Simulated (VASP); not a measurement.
A run of VASP 6.6.1 is set up as follows.

Contents of INCAR:

```
  PREC = Accurate
  ENCUT = 600
  EDIFF = 1E-6
  ISMEAR = -1
  SIGMA = 0.05
  LREAL = F
  LASPH = T
  NELM = 80
  ALGO = Normal
  ISIF = 3
  LWAVE = F
  LCHARG = F
  GGA = RE
  IVDW = 13
  IBRION = 2
  NSW = 80
  EDIFFG = -0.01
```

KPOINTS

```
Automatic mesh
0
Gamma
  9 9 9
```

Contents of POSCAR:

```
I
1.0
    0.0000000000      2.3656004428      3.9098401324
    2.1922454667      0.0000000000      3.9098401324
    2.1922454667      2.3656004428      0.0000000000
I
1
Direct
    0.0000000000      0.0000000000      0.0000000000
```

Potentials or basis: VASP PAW PBE potentials, release 64 (I).

Launch:

```console
$ cat potpaw_PBE.64/I/POTCAR > POTCAR
$ mpirun -np 1 vasp_std > vasp.out
```

(1) What does it give for the dispersion energy per atom?

(2) Predict the relaxed volume.

## Answers

(1) -0.659 eV.

(2) 36.21 Å³/atom.

Caveat: the PAW data sets were made with another functional, which shifts forces and pressure a little; an odd number of electrons without spin polarisation forces a metal; a magnetic or distorted state may lie lower.

Cost: the revPBE+D4 cell relaxation behind this took 3.5 min on one MPI rank of Intel Xeon Platinum 8488C (Sapphire Rapids). The host was shared with other jobs.
